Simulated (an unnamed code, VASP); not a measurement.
## One calculation of Lu, two programs

```xyz
4
Lattice="3.5782 0.0000 0.0000 -1.7891 3.0988 0.0000 0.0000 0.0000 11.4658" Properties=species:S:1:pos:R:3 pbc="T T T"
Lu    0.0000    0.0000    0.0000
Lu    0.0000    0.0000    5.7329
Lu    0.0000    2.0659    2.8665
Lu    1.7891    1.0329    8.5994
```

Alike in both runs: task single point; functional RPBE; k mesh 12 × 12 × 4; occupations fermi-dirac, width 0.1 eV; no spin polarisation.

|  | VASP | unnamed code |
| --- | --- | --- |
| version | VASP 6.6.1 | unnamed code |
| potentials or method | VASP PAW PBE potentials, release 64 (Lu) | plane waves (420 eV) with PAW, scalar-relativistic |
| plane-wave cutoff (eV) | 600 | 420 |
| valence electrons in the cell | 100 | 100 |

```tsv
	VASP	unnamed code	unnamed code less VASP
pressure (GPa)	-1.4	-1.5	-0.05
```

VASP's potentials were made for PBE, not for RPBE.

Spin-orbit coupling is off throughout.

Run times:

|  | VASP | unnamed code |
| --- | --- | --- |
| wall time | not given | 15 s |
| run on | 1 core | 2 threads |
| processor | Intel Xeon Platinum 8375C (Ice Lake) | Arm Neoverse V2 |
| launch command | `mpirun -np 1 vasp_std > vasp.out` | `dft run input.yaml --threads 2 --pin off --max-ram 5120MiB --backend cpu --events-out ev --progress --plain --runs-dir out` |

Each time is that of a single run on a host shared with other jobs, which can slow it. A time includes anything else that the run computed. The unnamed code was a development build.
